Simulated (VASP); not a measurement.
Input of a VASP 6.6.1 run:

File INCAR:

```
ALGO     = Normal         # electronic algorithm
DIPOL    = 0.5 0.5 0.620
EDIFF    = 1E-6           # SCF threshold, eV
ENCUT    = 400            # plane-wave cutoff, eV
GGA      = PS             # functional
GGA_COMPAT= False        
IDIPOL   = 3            
ISIF     = 2              # what is computed and relaxed
ISMEAR   = 0              # smearing method
IVDW     = 13             # dispersion correction
LASPH    = True           # aspherical terms in the spheres
LCHARG   = False          # write CHGCAR
LDIPOL   = True         
LREAL    = False          # projectors in reciprocal space
LWAVE    = False          # write WAVECAR
NBANDS   = 20             # bands
NELM     = 120            # most SCF steps
NELMDL   = -8           
PREC     = Accurate       # precision mode
SIGMA    = 0.04           # smearing width, eV
```

KPOINTS

```
k-points
0
Gamma
  12 12 1
```

POSCAR

```
MoSeS
1.0
    3.1580815252      0.0000000000      0.0000000000
   -1.5790407626      2.7349788280      0.0000000000
    0.0000000000      0.0000000000     24.5400000000
S Mo Se
1 1 1
Direct
    0.3333333333      0.6666666667      0.5551418256
    0.0000000000      0.0000000000      0.6176942516
    0.3333333333      0.6666666667      0.6874499635
```

Potentials or basis: VASP PAW PBE potentials, release 64 (S, Mo_sv, Se).

The run is started by

```sh
$ cat potpaw_PBE.64/S/POTCAR potpaw_PBE.64/Mo_sv/POTCAR potpaw_PBE.64/Se/POTCAR > POTCAR
$ mpirun -np 1 vasp_std > vasp.out
```

Question: What does it give for the dispersion energy per atom?

Answer: -0.183 eV.

Question: Predict the band gap on the k mesh.

Answer: 1.69 eV (least direct gap 1.87 eV).

Question: Estimate the largest force.

Answer: 0.052 eV/Å.

Forces on the atoms (eV/Å):
```
S    0.000  0.000 -0.049
Mo   0.000  0.000 -0.003
Se   0.000  0.000  0.052
```

Caveat: the PAW data sets were made with another functional, which shifts forces and pressure a little.

Run time: the PBEsol+D4 single point behind this (3 atoms in its input) needed 89 s on one MPI rank of Intel Xeon 8481C. The host was shared with other jobs.
